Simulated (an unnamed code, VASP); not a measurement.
SiC4: VASP beside the unnamed code

```xyz
5
Lattice="-2.5327 2.5327 2.5327 2.5327 -2.5327 2.5327 2.5327 2.5327 -2.5327" Properties=species:S:1:pos:R:3 pbc="T T T"
Si    0.0000    0.0000    0.0000
C     1.2663    1.2663   -1.2663
C     1.2663   -1.2663    1.2663
C    -1.2663    1.2663    1.2663
C     1.2663    1.2663    1.2663
```

Change from the starting cell: species swapped into the MnGa4 type (Im-3m, No. 229).

Alike in both runs: task relaxation of cell and atoms; functional PBE; k mesh 6 × 6 × 6; occupations gaussian, width 0.1 eV; no spin polarisation.

|  | VASP | unnamed code |
| --- | --- | --- |
| version | VASP 6.6.1 | unnamed code |
| potentials or method | VASP PAW PBE potentials, release 64 (Si, C), cutoff 600 eV | scalar-relativistic, plane waves, PAW |
| valence electrons in the cell | 20 | 20 |

|  | VASP | unnamed code | unnamed code less VASP |
| --- | --- | --- | --- |
| gap on the k mesh at the Fermi level, each at its own relaxed structure (eV) | none | none | - |
| relaxed volume (Å³/atom) | 8.42 | 8.44 | +0.019 |
| relaxed cell length with the largest relative difference (Å) | 3.796 | 3.799 | +0.0029 |

A gap of «none» marks a metal or a gap that the smearing closes.

Noted on VASP's run: the volume moved by over 15 %.

Run times:

- unnamed code: 3.6 s of wall time on 1 thread of an AMD EPYC 9R45 (Zen 5), started by `dft run input.yaml --threads 1 --pin off --max-ram 2048MiB --backend cpu --events-out ev --progress --plain --runs-dir out`.

Each run was timed once on a host shared with other jobs, which can slow it. The unnamed code's time covers its whole relaxation, of 7 steps. The unnamed code was a development build. These times show the scale of the cost.
